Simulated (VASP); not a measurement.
A run of VASP 6.6.1 is set up as follows.

File INCAR:

```
SYSTEM = W
PREC = Accurate
ENCUT = 520
EDIFF = 1E-6
ISMEAR = 0
SIGMA = 0.1
LREAL = .False.
LASPH = .True.
NELM = 100
ALGO = Fast
ISIF = 2
LWAVE = .False.
LCHARG = .False.
GGA = PS
NBANDS = 13
```

The input KPOINTS:

```
Automatic mesh
0
Gamma
  24 24 24
  0 0 0
```

File POSCAR:

```
W
1.0
   -1.5770502822      1.5770502822      1.5770502822
    1.5770502822     -1.5770502822      1.5770502822
    1.5770502822      1.5770502822     -1.5770502822
W
1
Direct
    0.0000000000      0.0000000000      0.0000000000
```

Potentials or basis: VASP PAW PBE potentials, release 64 (W_sv).

The run is started by

```bash
$ cat potpaw_PBE.64/W_sv/POTCAR > POTCAR
$ mpirun -np 1 vasp_std > vasp.out
```

Task: Estimate the pressure.

Result: 0.6 GPa.

Task: Estimate the band gap on the k mesh.

Result: Zero (bands 7 and 8 overlap by 6.51 eV).

Caveat: the PAW data sets were made with another functional, which shifts forces and pressure a little; spin-orbit coupling is left out, which moves the levels of the heavy elements.

Time and hardware: the PBEsol single point behind this took 24 s (wall time) on one MPI rank of Intel Xeon 6975P-C (Granite Rapids). The host was shared with other jobs, which can slow a run.
